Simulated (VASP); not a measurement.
# Al8H in VASP: a series of runs, part 2 of 2

VASP 6.6.1. Earlier steps stand in the parts before.

### Step 5. Single point, PBE

INCAR reads:

```
PREC = Accurate
ENCUT = 520
EDIFF = 1E-7
ISMEAR = 0
SIGMA = 0.1
LREAL = Auto
LASPH = True
NELM = 80
ALGO = Fast
ISIF = 2
LWAVE = False
LCHARG = False
LDIPOL = True
IDIPOL = 3
DIPOL = 0.5 0.5 0.289
GGA = PE
NBANDS = 40
```

KPOINTS reads:

```
regular mesh
0
Gamma
  5 4 1
```

POSCAR reads:

```
Al8H
1.0
    5.7143028096      0.0000000000      0.0000000000
    0.0000000000      8.0812445328      0.0000000000
    0.0000000000      0.0000000000     22.2437981863
Al H
16 2
Direct
    0.2500000000      0.2500000000      0.1798254042
    0.2500000000      0.7500000000      0.1798254042
    0.7500000000      0.2500000000      0.1798254042
    0.7500000000      0.7500000000      0.1798254042
    0.0000000000      0.0000000000      0.2440489550
    0.0000000000      0.5000000000      0.2440489550
    0.5000000000      0.0000000000      0.2440489550
    0.5000000000      0.5000000000      0.2440489550
    0.2500000000      0.2500000000      0.3102692916
    0.2500000000      0.7500000000      0.3102692916
    0.7500000000      0.2500000000      0.3102692916
    0.7500000000      0.7500000000      0.3102692916
    0.0000000000      0.0000000000      0.3706110853
    0.0000000000      0.5000000000      0.3706110853
    0.5000000000      0.0000000000      0.3706110853
    0.5000000000      0.5000000000      0.3706110853
    0.7500000000     -0.0730704284      0.3908414432
    0.7500000000      0.0730704284      0.3908414432
```

The run is started by

```
cat potpaw_PBE.64/Al/POTCAR potpaw_PBE.64/H/POTCAR > POTCAR
mpirun -np 1 vasp_std > vasp.out
```

Wall time 14 min (1 thread of Oxide Virtual Turin-like, shared host); peak memory 0.88 GiB.

The run converged. Its results:

```yaml
Free_energy: -59.0468 eV
Largest_force: 3.403 eV/Å
Band_gap_on_the_k_mesh: zero (bands 25 and 26 overlap by 0.39 eV)
```

Forces on the atoms (eV/Å):
```
Al   0.000  0.008  0.269
Al   0.000 -0.008  0.269
Al   0.000 -0.014  0.218
Al   0.000  0.014  0.218
Al   0.112  0.000 -0.134
Al   0.076  0.000 -0.306
Al  -0.112  0.000 -0.134
Al  -0.076  0.000 -0.306
Al   0.000  0.057 -0.086
Al   0.000 -0.057 -0.086
Al   0.000  0.016  0.122
Al   0.000 -0.016  0.122
Al   3.062  0.000 -0.901
Al  -0.092  0.000 -0.006
Al  -3.062  0.000 -0.901
Al   0.092  0.000 -0.006
H    0.000 -3.302  0.825
H    0.000  3.302  0.825
```

Levels at points of the mesh, in eV from the Fermi level:
| k point | band 23 | band 24 | band 25 | band 26 | band 27 | band 28 |
| --- | --- | --- | --- | --- | --- | --- |
| (0.00, 0.00, 0.00) | -0.89 | -0.60 | -0.46 | -0.29 | -0.24 | 0.78 |
| (0.00, 0.50, 0.00) | -0.98 | -0.90 | -0.43 | -0.18 | -0.12 | 0.23 |

### Step 6. Single point, PBE

INCAR reads:

```
SYSTEM = Al8H
PREC = Accurate
ENCUT = 520
EDIFF = 1E-6
ISMEAR = 0
SIGMA = 0.1
LREAL = Auto
LASPH = .TRUE.
NELM = 100
ALGO = Fast
ISIF = 2
LWAVE = .FALSE.
LCHARG = .TRUE.
LDIPOL = .TRUE.
IDIPOL = 3
DIPOL = 0.5 0.5 0.292
GGA = PE
LELF = .TRUE.
LVHAR = .TRUE.
LVACPOTAV = .TRUE.
NBANDS = 40
```

KPOINTS reads:

```
regular mesh
0
G
  5 4 1
  0 0 0
```

Edit POSCAR of step 5 so:

```diff
@@ -24,3 +24,3 @@
     0.5000000000      0.5000000000      0.3706110853
-    0.7500000000     -0.0730704284      0.3908414432
-    0.7500000000      0.0730704284      0.3908414432
+    0.7500000000     -0.0730704284      0.4196135079
+    0.7500000000      0.0730704284      0.4196135079
```

Potentials or basis: VASP PAW PBE potentials, release 64 (Al, H).

The run is started by

```
cat potpaw_PBE.64/Al/POTCAR potpaw_PBE.64/H/POTCAR > POTCAR
mpirun -np 1 vasp_std > vasp.out
```

OUTCAR:

```text
SYSTEM = Al8H
   PREC = Accurate
   ENCUT = 520
   EDIFF = 1E-6
   ISMEAR = 0
   LREAL = Auto
   LASPH = .TRUE.
   NELM = 100
   ISIF = 2
   GGA = PE

 ion  position               nearest neighbor table
   1  0.250  0.250  0.180-   3 2.86   3 2.86   6 2.86   7 2.86   8 2.86   5 2.86   9 2.90
   2  0.250  0.750  0.180-   4 2.86   4 2.86   6 2.86   7 2.86   8 2.86   5 2.86  10 2.90
   3  0.750  0.250  0.180-   1 2.86   1 2.86   6 2.86   7 2.86   8 2.86   5 2.86  11 2.90
   4  0.750  0.750  0.180-   2 2.86   2 2.86   6 2.86   7 2.86   8 2.86   5 2.86  12 2.90
   5  0.000  0.000  0.244-  13 2.82   7 2.86   7 2.86   4 2.86   1 2.86   2 2.86   3 2.86  11 2.88
                            12 2.88   9 2.88  10 2.88
   6  0.000  0.500  0.244-  14 2.82   8 2.86   8 2.86   4 2.86   1 2.86   2 2.86   3 2.86  11 2.88
                            12 2.88   9 2.88  10 2.88
   7  0.500  0.000  0.244-  15 2.82   5 2.86   5 2.86   4 2.86   1 2.86   2 2.86   3 2.86  11 2.88
                            12 2.88   9 2.88  10 2.88
   8  0.500  0.500  0.244-  16 2.82   6 2.86   6 2.86   4 2.86   1 2.86   2 2.86   3 2.86  11 2.88
                            12 2.88   9 2.88  10 2.88
   9  0.250  0.250  0.310-  13 2.81  14 2.81  15 2.81  16 2.81  11 2.86  11 2.86   7 2.88   8 2.88
                             5 2.88   6 2.88   1 2.90
  10  0.250  0.750  0.310-  13 2.81  14 2.81  15 2.81  16 2.81  12 2.86  12 2.86   7 2.88   8 2.88
                             5 2.88   6 2.88   2 2.90
  11  0.750  0.250  0.310-  13 2.81  14 2.81  15 2.81  16 2.81   9 2.86   9 2.86   7 2.88   8 2.88
                             5 2.88   6 2.88   3 2.90
  12  0.750  0.750  0.310-  13 2.81  14 2.81  15 2.81  16 2.81  10 2.86  10 2.86   7 2.88   8 2.88
                             5 2.88   6 2.88   4 2.90
  13  0.000  0.000  0.371-  17 1.89  18 1.89  11 2.81  12 2.81   9 2.81  10 2.81   5 2.82  15 2.86
                            15 2.86
  14  0.000  0.500  0.371-   9 2.81  10 2.81  11 2.81  12 2.81   6 2.82  16 2.86  16 2.86
  15  0.500  0.000  0.371-  17 1.89  18 1.89  11 2.81  12 2.81   9 2.81  10 2.81   7 2.82  13 2.86
                            13 2.86
  16  0.500  0.500  0.371-   9 2.81  10 2.81  11 2.81  12 2.81   8 2.82  14 2.86  14 2.86
  17  0.750  0.927  0.420-  13 1.89  15 1.89
  18  0.750  0.073  0.420-  13 1.89  15 1.89

  LATTYP: Found a simple orthorhombic cell.
 ALAT       =     5.7143028096
 B/A-ratio  =     1.4142135624
[... 190 lines left out ...]

 dipolmoment           0.000000      0.000000     -0.000777 electrons x Angstroem

 number of electron      49.9999997 magnetization

 dipolmoment           0.000000      0.000000      0.012023 electrons x Angstroem

 Free energy of the ion-electron system (eV)
  ---------------------------------------------------
  ext. energy  EPLUGINS =         0.00000000
  ---------------------------------------------------
  free energy    TOTEN  =       -59.53626079 eV

  energy without entropy =      -59.49798203  energy(sigma->0) =      -59.51712141

 E-fermi :  -0.8796     XC(G=0):  -3.6050

 val. band max:       -0.9027663917   @ k =   0.0000   0.2500   0.0000
 cond. band min:      -0.8101910083   @ k =   0.0000   0.2500   0.0000
 fundamental gap:      0.0925753834
 Fermi energy:        -0.8796357010

 k-point     1 :       0.0000    0.0000    0.0000
  band No.  band energies     occupation
      1     -11.2698      2.00000
      2     -10.1029      2.00000
      3      -8.8535      2.00000
      4      -8.8402      2.00000
      5      -8.0733      2.00000
      6      -6.6996      2.00000
[... 349 lines left out ...]
     36       1.7271      0.00000
     37       2.0747      0.00000
 [bands above 37 left out]

------------------------ aborting loop because EDIFF is reached ----------------------------------------

  FORCE on cell =-STRESS in cart. coord.  units (eV):
  Direction    XX          YY          ZZ          XY          YZ          ZX
  --------------------------------------------------------------------------------------
  -------------------------------------------------------------------------------------
  Total       -8.8772015     -3.1384047     -1.8734829      0.0000000      0.0000000      0.0000000
  in kB      -13.8463790     -4.8951847     -2.9221996      0.0000000      0.0000000      0.0000000
  external PRESSURE =      -7.2212544 kB  Pullay stress =       0.0000000 kB

 VOLUME and BASIS-vectors are now :
 -----------------------------------------------------------------------------
  energy-cutoff  :      520.00
  volume of cell :     1027.19
      direct lattice vectors                 reciprocal lattice vectors
     5.714302810  0.000000000  0.000000000     0.174999476  0.000000000  0.000000000
     0.000000000  8.081244533  0.000000000     0.000000000  0.123743317  0.000000000
     0.000000000  0.000000000 22.243798186     0.000000000  0.000000000  0.044956351

 POSITION                                       TOTAL-FORCE (eV/Angst)
 -----------------------------------------------------------------------------------
      1.42858      2.02031      4.00000        -0.000000      0.038518      0.245920
      1.42858      6.06093      4.00000        -0.000000     -0.038518      0.245920
      4.28573      2.02031      4.00000        -0.000000     -0.057164      0.228499
      4.28573      6.06093      4.00000        -0.000000      0.057164      0.228499
      0.00000      0.00000      5.42858         0.246967      0.000000     -0.233995
      0.00000      4.04062      5.42858         0.142395      0.000000     -0.260456
[... 10 lines left out ...]
      4.28573      7.49074      9.33380        -0.000000     -0.494623     -0.143665
      4.28573      0.59050      9.33380        -0.000000      0.494623     -0.143665
 -----------------------------------------------------------------------------------
    total drift:                               -0.000000     -0.000000     -0.015137

  FREE ENERGIE OF THE ION-ELECTRON SYSTEM (eV)
  ---------------------------------------------------
  free  energy   TOTEN  =       -59.5362607902 eV

  energy  without entropy=      -59.4979820301  energy(sigma->0) =      -59.51712141

 vacuum level on the upper side and lower side of the slab         3.223         3.176
```

OSZICAR:

```text
N       E                     dE             d eps       ncg     rms          rms(c)
DAV:   1     0.188367425265E+03    0.18837E+03   -0.13892E+04   720   0.846E+02
DAV:   2    -0.476469322899E+02   -0.23601E+03   -0.22474E+03  1016   0.149E+02
DAV:   3    -0.621584693514E+02   -0.14512E+02   -0.14032E+02   936   0.375E+01
DAV:   4    -0.627238508393E+02   -0.56538E+00   -0.56333E+00  1120   0.835E+00
[... 17 lines left out ...]
RMM:  22    -0.595362443827E+02   -0.10235E-04   -0.73477E-07   615   0.288E-03    0.720E-04
RMM:  23    -0.595362553394E+02   -0.10957E-04   -0.74798E-07   621   0.237E-03    0.537E-04
RMM:  24    -0.595362588320E+02   -0.34925E-05   -0.20199E-07   483   0.165E-03    0.363E-04
RMM:  25    -0.595362606415E+02   -0.18096E-05   -0.12384E-07   420   0.137E-03    0.455E-04
RMM:  26    -0.595362607902E+02   -0.14863E-06   -0.33128E-08   292   0.113E-03
   1 F= -.59536261E+02 E0= -.59517121E+02  d E =-.382788E-01
```

Wall time 16 min (1 thread of Oxide Virtual Turin-like, shared host); peak memory 0.88 GiB.

Results:

* Free energy: -59.5363 eV
* Largest force: 0.589 eV/Å
* Band gap on the k mesh: zero (bands 25 and 26 overlap by 0.46 eV)

Forces on the atoms (eV/Å):
```
Al   0.000  0.039  0.246
Al   0.000 -0.039  0.246
Al   0.000 -0.057  0.228
Al   0.000  0.057  0.228
Al   0.247  0.000 -0.234
Al   0.142  0.000 -0.260
Al  -0.247  0.000 -0.234
Al  -0.142  0.000 -0.260
Al   0.000  0.034 -0.123
Al   0.000 -0.034 -0.123
Al   0.000 -0.085  0.229
Al   0.000  0.085  0.229
Al   0.587  0.000  0.052
Al  -0.090  0.000  0.006
Al  -0.587  0.000  0.052
Al   0.090  0.000  0.006
H    0.000 -0.495 -0.144
H    0.000  0.495 -0.144
```

Levels at points of the mesh, in eV from the Fermi level:
```tsv
k point	band 22	band 23	band 24	band 25	band 26	band 27	band 28	band 29
(0.00, 0.00, 0.00)	-1.07	-0.83	-0.61	-0.49	-0.27	-0.14	0.31	0.64
(0.00, 0.50, 0.00)	-0.94	-0.94	-0.86	-0.32	-0.08	-0.06	0.24	0.27
```

### Step 7. The runs side by side

| cell | gap on the mesh (eV) | largest force (eV/Å) |
| --- | --- | --- |
| as given, atomic positions A | none | 1.71 |
| as given, atomic positions B | none | 3.30 |
| as given, atomic positions C | none | 3.53 |
| as given, atomic positions D | none | 3.40 |
| as given, atomic positions E | none | 0.59 |

Alike in all rows: task single point; level PBE; potentials or basis VASP PAW PBE potentials, release 64 (Al, H); no spin polarisation; k mesh 5 × 4 × 1; cutoff (eV) 520; smearing gaussian 0.1 eV.

Total energies depend on the potentials used, so only differences within one code and one set of settings carry meaning.

The gap in the log of VASP goes by the Fermi energy; the results here count the filled bands.